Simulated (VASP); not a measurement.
# Fe (P6_3/mmc) in VASP: notebook

Runs on Fe. Level: PBEsol. Tasks: single point.

Everything below comes from runs of VASP 6.6.1. Logs are shortened: lines on timing, memory, paths and dates and some standing lists are left out, and cuts for length are marked.

## Step 1: The cell of the first run

Symmetry: P6_3/mmc, No. 194, hexagonal system. The conventional cell has a = 2.404 Å, b = 2.404 Å, c = 3.805 Å, α = 90.00°, β = 90.00°, γ = 120.00°. Within 3.1 Å of Fe (site symmetry -6m2) lie 12 Fe at 2.35 to 2.40 Å.

## Step 2: Single point, PBEsol (volume scaled by 0.97, then relaxed in part)

INCAR reads:

```
SYSTEM = Fe
ALGO = Fast ; EDIFF = 1E-7
ENCUT = 520 ; GGA = PS
ISIF = 2 ; ISMEAR = 0
LASPH = .TRUE. ; LCHARG = .TRUE.
LELF = .TRUE. ; LREAL = .FALSE.
LVHAR = .TRUE. ; LWAVE = .FALSE.
NBANDS = 15 ; NELM = 80
PREC = Accurate ; SIGMA = 0.1
```

KPOINTS reads:

```
k-points
0
G
  18 18 12
  0 0 0
```

POSCAR reads:

```
Fe
1.0
    2.4037455715      0.0000000000      0.0000000000
   -1.2018727858      2.0817047291      0.0000000000
    0.0000000000      0.0000000000      3.8048832719
Fe
2
Direct
    0.3333333333      0.6666666667      0.2500000000
    0.6666666667      0.3333333333      0.7500000000
```

Potentials or basis: VASP PAW PBE potentials, release 64 (Fe).

Launch:

```console
cat potpaw_PBE.64/Fe/POTCAR > POTCAR
mpirun -np 1 vasp_std > vasp.out
```

OUTCAR:

```text
SYSTEM = Fe
   EDIFF = 1E-7
   ENCUT = 520
   GGA = PS
   ISIF = 2
   ISMEAR = 0
   LASPH = .TRUE.
   LREAL = .FALSE.
   NELM = 80
   PREC = Accurate

 ion  position               nearest neighbor table
   1  0.333  0.667  0.250-   2 2.35   2 2.35   2 2.35   2 2.35   2 2.35   2 2.35
   2  0.667  0.333  0.750-   1 2.35   1 2.35   1 2.35   1 2.35   1 2.35   1 2.35

  LATTYP: Found a hexagonal cell.
 ALAT       =     2.4037455715
 C/A-ratio  =     1.5828976731

  Lattice vectors:

 A1 = (   2.4037455715,   0.0000000000,   0.0000000000)
 A2 = (  -1.2018727858,   2.0817047291,   0.0000000000)
 A3 = (   0.0000000000,   0.0000000000,   3.8048832719)

Analysis of symmetry for initial positions (statically):
=====================================================================
 Subroutine PRICEL returns:
 Original cell was already a primitive cell.

 Routine SETGRP: Setting up the symmetry group for a
 hexagonal supercell.

 Subroutine GETGRP returns: Found 24 space group operations
 (whereof 12 operations were pure point group operations)
 out of a pool of 24 trial point group operations.

The static configuration has the point symmetry D_3d.
 The point group associated with its full space group is D_6h.

Analysis of symmetry for dynamics (positions and initial velocities):
=====================================================================
 Subroutine PRICEL returns:
 Original cell was already a primitive cell.

 Routine SETGRP: Setting up the symmetry group for a
 hexagonal supercell.

 Subroutine GETGRP returns: Found 24 space group operations
 (whereof 12 operations were pure point group operations)
 out of a pool of 24 trial point group operations.

The dynamic configuration has the point symmetry D_3d.
 The point group associated with its full space group is D_6h.

 Subroutine INISYM returns: Found 24 space group operations
 (whereof 12 operations are pure point group operations),
 and found     1 'primitive' translations

----------------------------------------------------------------------------------------

                                     Primitive cell

  volume of cell :      19.0392

  direct lattice vectors                    reciprocal lattice vectors
     2.403745572  0.000000000  0.000000000     0.416017407  0.240187762  0.000000000
    -1.201872786  2.081704729  0.000000000     0.000000000  0.480375524  0.000000000
     0.000000000  0.000000000  3.804883272     0.000000000  0.000000000  0.262820152

  length of vectors
     2.403745572  2.403745571  3.804883272     0.480375524  0.480375524  0.262820152

  position of ions in fractional coordinates (direct lattice)
     0.333333333  0.666666667  0.250000000
     0.666666667  0.333333333  0.750000000

  ion indices of the primitive-cell ions
   primitive index   ion index
                 1           1
                 2           2

----------------------------------------------------------------------------------------

 KPOINTS: k-points

Automatic generation of k-mesh.
 Grid dimensions read from file:
 generate k-points for:   18   18   12

 Generating k-lattice:

  Cartesian coordinates                     Fractional coordinates (reciprocal lattice)
     0.023112078  0.013343765  0.000000000     0.055555556  0.000000000  0.000000000
     0.000000000  0.026687529  0.000000000     0.000000000  0.055555556  0.000000000
     0.000000000  0.000000000  0.021901679     0.000000000  0.000000000  0.083333333

  Length of vectors
     0.026687529  0.026687529  0.021901679

  Shift w.r.t. Gamma in fractional coordinates (k-lattice)
     0.000000000  0.000000000  0.000000000

 Subroutine IBZKPT returns following result:
 ===========================================

 Found    259 irreducible k-points:

 Following reciprocal coordinates:
            Coordinates               Weight
  0.000000  0.000000  0.000000      1.000000
  0.055556  0.000000  0.000000      6.000000
  0.111111  0.000000  0.000000      6.000000
  0.166667 -0.000000  0.000000      6.000000
  0.222222 -0.000000  0.000000      6.000000
  0.277778  0.000000  0.000000      6.000000
[... 16 lines left out ...]
  0.333333  0.111111  0.000000     12.000000
  0.388889  0.111111  0.000000     12.000000
 [... further k-points ...]
   k-points           NKPTS =    259   k-points in BZ     NKDIM =    259   number of bands    NBANDS=     15
   number of dos      NEDOS =    301   number of ions     NIONS =      2
   total plane-waves  NPLWV =   9072
   dimension x,y,z NGX =    18 NGY =   18 NGZ =   28
   dimension x,y,z NGXF=    36 NGYF=   36 NGZF=   56
   ions per type =               2
   NGX,Y,Z   is equivalent  to a cutoff of  12.45, 12.45, 12.23 a.u.
   NGXF,Y,Z  is equivalent  to a cutoff of  24.90, 24.90, 24.47 a.u.
 SYSTEM =  Fe
   PREC   = accura    normal or accurate (medium, high low for compatibility)
   ISTART =      0    job   : 0-new  1-cont  2-samecut
   ICHARG =      2    charge: 1-file 2-atom 10-const
   ISPIN  =      1    spin polarized calculation?
   LNONCOLLINEAR =      F non collinear calculations
   LSORBIT =      F    spin-orbit coupling
   LASPH  =      T    aspherical Exc in radial PAW
   ENCUT  =  520.0 eV  38.22 Ry    6.18 a.u.   4.47  4.47  7.07*2*pi/ulx,y,z
   NELM   =     80;   NELMIN=  2; NELMDL= -5     # of ELM steps
   EDIFF  = 0.1E-06   stopping-criterion for ELM
   LREAL  =      F    real-space projection
   EDIFFG = 0.1E-05   stopping-criterion for IOM
   NSW    =      0    number of steps for IOM
   IBRION =     -1    ionic relax: 0-MD 1-quasi-New 2-CG
   NFREE  =      0    steps in history (QN), initial steepest desc. (CG)
   ISIF   =      2    stress and relaxation
   ISYM   =      2    0-nonsym 1-usesym 2-fastsym
   POTIM  = 0.5000    time-step for ionic-motion
   TEBEG  =    0.0;   TEEND  =   0.0 temperature during run
   PSTRESS=    0.0 pullay stress
   NELECT =      16.0000    total number of electrons
   NUPDOWN=      -1.0000    fix difference up-down
   EMIN   =  10.00;   EMAX   =-10.00  energy-range for DOS
   EFERMI =   0.00;   METHOD = LEGACY
   ISMEAR =     0;   SIGMA  =   0.10  broadening in eV -4-tet -1-fermi 0-gaus
   EFERMI_NEDOS =   21; number of points for ismear=-14 and -15
   IALGO  =     68    algorithm
   IMIX   =      4    mixing-type and parameters
     AMIX     =   0.40;   BMIX     =  1.00
     AMIX_MAG =   1.60;   BMIX_MAG =  1.00
  volume/ion in A,a.u.               =       9.52        64.24
  Fermi-wavevector in a.u.,A,eV,Ry     =   1.544893  2.919425 32.472963  2.386695
  Thomas-Fermi vector in A             =   2.650349
   LORBIT       =      0    0 simple, 1 ext, 2 COOP (PROOUT), +10 PAW based schemes
   GGA     = PS    functional components
   LHFCALC =     F    Hartree Fock is set to
   AEXX    =    0.0000 exact exchange contribution
   IVDW    =     0    specifies the selected vdW correction
   LEPSILON=     F    determine dielectric tensor
   LRPA    =     F    only Hartree local field effects (RPA)
 non-spin polarized calculation
 RMM-DIIS sequential band-by-band and
 Gauss-broadening in eV      SIGMA  =   0.10
  energy-cutoff  :      520.00
  volume of cell :       19.04
 maximum number of plane-waves:       537
 NGX is ok and might be reduce to    18
   NGX =  9   NGY =  9   NGZ = 15

 number of electron      15.9999993 magnetization

 Free energy of the ion-electron system (eV)
  ---------------------------------------------------
  ext. energy  EPLUGINS =         0.00000000
  ---------------------------------------------------
  free energy    TOTEN  =       -17.85882852 eV

  energy without entropy =      -17.84653192  energy(sigma->0) =      -17.85268022

 E-fermi :   7.5281     XC(G=0): -14.3561

 val. band max:        7.5271907540   @ k =   0.2778   0.1667   0.1667
 cond. band min:       7.5293079515   @ k =   0.3889  -0.0000   0.3333
 fundamental gap:      0.0021171975
 Fermi energy:         7.5281379621

 k-point     1 :       0.0000    0.0000    0.0000
  band No.  band energies     occupation
      1      -1.8158      2.00000
      2       2.1549      2.00000
      3       5.7042      2.00000
      4       5.7042      2.00000
      5       5.8387      2.00000
      6       6.2228      2.00000
      7       6.2228      2.00000
      8       6.6117      2.00000
      9       6.6117      2.00000
     10       8.0625      0.00000
     11       8.3284      0.00000
     12       8.3284      0.00000
     13      16.9880      0.00000
     14      29.9986      0.00000
     15      33.8797      0.00000

 k-point     2 :       0.0556    0.0000    0.0000
  band No.  band energies     occupation
      1      -1.6939      2.00000
      2       2.2362      2.00000
      3       5.5139      2.00000
      4       5.7759      2.00000
      5       6.0005      2.00000
      6       6.1858      2.00000
      7       6.2857      2.00000
      8       6.5231      2.00000
      9       6.5613      2.00000
     10       7.2357      1.99996
     11       8.3531      0.00000
     12       9.3078      0.00000
     13      16.9915      0.00000
     14      29.6080      0.00000
     15      32.5751      0.00000

 k-point     3 :       0.1111    0.0000    0.0000
  band No.  band energies     occupation
      1      -1.3354      2.00000
      2       2.4626      2.00000
      3       5.2294      2.00000
      4       5.9859      2.00000
      5       6.0332      2.00000
      6       6.0558      2.00000
      7       6.2509      2.00000
      8       6.4249      2.00000
      9       6.4690      2.00000
     10       6.7252      2.00000
     11       8.4160      0.00000
     12      10.5040      0.00000
     13      17.0052      0.00000
     14      28.1293      0.00000
     15      31.3134      0.00000
[... 343 lines left out ...]
 k-point    23 :       0.3333    0.1111    0.0000
  band No.  band energies     occupation
      1       2.4759      2.00000
      2       3.0598      2.00000
      3       3.2312      2.00000
      4       4.5929      2.00000
      5       5.3482      2.00000
      6       5.9552      2.00000
      7       6.1900      2.00000
      8       7.9066      0.00000
      9       8.3025      0.00000
     10       8.6380      0.00000
     11       9.3863      0.00000
     12      15.6338      0.00000
     13      17.8195      0.00000
     14      19.5874      0.00000
     15      22.3502      0.00000

 k-point    24 :       0.3889    0.1111    0.0000
  band No.  band energies     occupation
      1       2.7351      2.00000
      2       2.9551      2.00000
      3       3.0512      2.00000
      4       4.8717      2.00000
      5       5.3132      2.00000
      6       5.8299      2.00000
      7       6.3430      2.00000
      8       8.2835      0.00000
      9       8.4947      0.00000
     10       8.6499      0.00000
     11      10.2760      0.00000
     12      14.0120      0.00000
     13      19.1686      0.00000
     14      20.1155      0.00000
     15      21.7735      0.00000

 [... further k-points ...]
[... 5 lines left out ...]
  --------------------------------------------------------------------------------------
  -------------------------------------------------------------------------------------
  Total        1.2114926      1.2114926      1.1932535     -0.0000000     -0.0000000      0.0000000
  in kB      101.9488615    101.9488615    100.4140164     -0.0000000     -0.0000000      0.0000000
  external PRESSURE =     101.4372465 kB  Pullay stress =       0.0000000 kB

 VOLUME and BASIS-vectors are now :
 -----------------------------------------------------------------------------
  energy-cutoff  :      520.00
  volume of cell :       19.04
      direct lattice vectors                 reciprocal lattice vectors
     2.403745572  0.000000000  0.000000000     0.416017407  0.240187762  0.000000000
    -1.201872786  2.081704729  0.000000000     0.000000000  0.480375524  0.000000000
     0.000000000  0.000000000  3.804883272     0.000000000  0.000000000  0.262820152

 POSITION                                       TOTAL-FORCE (eV/Angst)
 -----------------------------------------------------------------------------------
     -0.00000      1.38780      0.95122        -0.000000      0.000000      0.000000
      1.20187      0.69390      2.85366         0.000000      0.000000      0.000000
 -----------------------------------------------------------------------------------
    total drift:                                0.000000     -0.000000     -0.000000

  FREE ENERGIE OF THE ION-ELECTRON SYSTEM (eV)
  ---------------------------------------------------
  free  energy   TOTEN  =       -17.8588285188 eV

  energy  without entropy=      -17.8465319232  energy(sigma->0) =      -17.85268022
```

Run time: 31 s. Hardware: 1 thread of Intel Xeon 6975P-C (Granite Rapids), shared host; peak memory 0.17 GiB.

Results:

- Free energy: -17.8588 eV
- Pressure: 10.1 GPa
- Band gap on the k mesh: zero (band 8 reaches 8.56 eV, above the bottom of band 9 at 6.42 eV)

Caveat: the PAW data sets were made with another functional, which shifts forces and pressure a little; the run has no spin polarisation. Spin polarisation is off, so any magnetic state and its effect on volume and gap are missing.

[end of part 1 of 2]
